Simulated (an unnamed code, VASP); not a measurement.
ZrSbTe in VASP and in the unnamed code

```
Sb Te Zr
1.0
     4.11643    0.00000    0.00000
     0.00000    4.11643    0.00000
     0.00000    0.00000    9.15603
Sb Te Zr
2 2 2
Cartesian
  0.0000 0.0000 0.0000
  2.0582 2.0582 0.0000
  0.0000 2.0582 5.7500
  2.0582 0.0000 3.4060
  0.0000 2.0582 2.2799
  2.0582 0.0000 6.8762
```

Alike in both runs: task single point; functional r2SCAN; k mesh 8 × 8 × 4; no spin polarisation.

|  | VASP | unnamed code |
| --- | --- | --- |
| version | VASP 6.6.1 | unnamed code |
| potentials or method | VASP PAW PBE potentials, release 64 (Sb, Te, Zr_sv) | PAW plane waves |
| plane-wave cutoff (eV) | 550 | 500 |
| occupations | fermi-dirac, width 0.1 eV | fermi-dirac |
| valence electrons in the cell | 46 | 86 |

The unnamed code gave:

- pressure (GPa): -0.5
- traceless stress, the component that is largest in VASP (GPa): -4.17
- rms of the force components (eV/Å): 0.058

Problem. What did VASP give for the same quantities?

Solution. Pressure (GPa): -0.4; traceless stress, the component that is largest in VASP (GPa): -4.24; rms of the force components (eV/Å): 0.054.

VASP's potentials were made for PBE, not for r2SCAN. Atom by atom the forces differ by 0.004 eV/Å (rms over components). VASP's potentials hold 46 valence electrons a cell and the unnamed code's 86, so a difference there can come from the potentials and not from the codes.

Spin-orbit coupling is off throughout.
